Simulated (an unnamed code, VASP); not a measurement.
Two plane-wave programs on Hf8O15

```xyz
23
Lattice="-3.6048 3.6048 5.2647 3.6048 -3.6048 5.2647 3.6048 3.6048 -5.2647" Properties=species:S:1:pos:R:3 pbc="T T T"
Hf    1.6069    1.7444   -2.4022
Hf    1.7155   -2.0283    2.4707
Hf   -1.9095    1.5725    2.4331
Hf    1.5627    1.6747    2.7954
Hf   -0.2284   -0.1114   -0.1836
Hf    3.4907   -0.2548    0.1734
Hf   -0.0772    3.3836    0.1895
Hf   -0.2233   -0.0979    5.1300
O     3.6106    2.4650   -1.9994
O     3.3521   -1.7476    3.8886
O    -0.3404    1.7784    3.8627
O     0.0418    6.0122   -1.9822
O     1.8608    0.6295    4.5834
O    -1.7601    4.1873    4.5915
O     1.5097    3.6275    4.0068
O     2.3930    0.0391    1.9586
O     5.4311   -0.2712    1.3895
O     1.8242    3.3341    1.3761
O     2.3446    0.0615    7.1732
O     0.0436    1.5136    1.2406
O     4.1819    1.8134    0.6250
O     0.6367    5.4353    0.6406
O    -0.0116    1.5407    6.5146
```

Alike in both runs: functional PBE; k mesh 1 × 1 × 1; occupations fermi-dirac, width 0.01 eV; no spin polarisation.

The unnamed code relaxed the structure, and its values are those at the end. VASP's run is a single point on that final structure, the one shown.

```csv
,VASP,unnamed code
version,VASP 6.6.1,unnamed code
potentials or method,"VASP PAW PBE potentials, release 64 (Hf_pv, O), cutoff 520 eV",plane-wave PAW DFT
valence electrons in the cell,170,298
```

|  | VASP | unnamed code | unnamed code less VASP |
| --- | --- | --- | --- |
| rms of the force components (eV/Å) | 0.038 | 0.003 | -0.0349 |

VASP's potentials hold 170 valence electrons a cell and the unnamed code's 298, so a difference there can come from the potentials and not from the codes.

Spin-orbit coupling is off throughout.

Time and hardware:

|  | unnamed code | VASP |
| --- | --- | --- |
| wall time | 6 s | not given |
| run on | 2 threads | 1 core |
| processor | AMD EPYC 7R13 (Zen 3) | Intel Xeon 8259CL |
| GPUs | 1 NVIDIA H100 GPU | none |
| launch command | not recorded | `mpirun -np 1 vasp_gam > vasp.out` |

Each run was timed once on a shared host, so it is rough. The unnamed code's time covers its whole relaxation, of 9 steps. The unnamed code was a development build. These times show the scale of the cost.
